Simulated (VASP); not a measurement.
# PbO: single point with PBEsol

The system is PbO.

```
Pb O
1.0
     3.56646    0.00000    0.00000
    -1.78323    3.08864    0.00000
     0.00000    0.00000    6.47011
Pb O
2 2
Cartesian
  0.0000 0.0000 0.0000
  0.0000 0.0000 3.2351
  0.0000 2.0591 1.6175
  1.7832 1.0295 4.8526
```

- Program: VASP 6.6.1
- Task: single point
- Functional: PBEsol
- Potentials or basis: VASP PAW PBE potentials, release 64 (Pb_d, O)
- Cutoff: 600 eV
- k mesh: 3 × 3 × 3
- Occupations: fermi-dirac, width 0.02 eV
- Spin: no spin polarisation
- Dipole correction: no
- Further INCAR settings: ALGO = Normal; EDIFF = 1e-06; NBANDS = 28

```yaml
Pressure: -2.1 GPa
Band_gap_on_the_k_mesh: 0.31 eV (least direct gap 0.65 eV)
```

Stress tensor (GPa, compression positive):
```
-0.90  0.00  0.00
 0.00 -0.90  0.00
 0.00  0.00 -4.46
```

Levels at points of the mesh, in eV from the valence-band top:
| k point | band 16 | band 17 | band 18 | band 19 | band 20 | band 21 | band 22 | band 23 | band 24 | band 25 |
| --- | --- | --- | --- | --- | --- | --- | --- | --- | --- | --- |
| (0.00, 0.00, 0.00) | -2.39 | -2.39 | -1.99 | -1.99 | -0.34 | 0.31 | 6.12 | 6.12 | 7.67 | 7.67 |

Run time: 26 s on 1 thread of Intel(R) Xeon(R) Processor (Emerald Rapids), with other jobs on the host, peak memory 0.2 GiB.

Caveat: the k points lie up to 0.68 Å⁻¹ apart; the PAW data sets were made with another functional, which shifts forces and pressure a little; spin-orbit coupling is left out, which moves the levels of the heavy elements. A k mesh can miss the band edges.
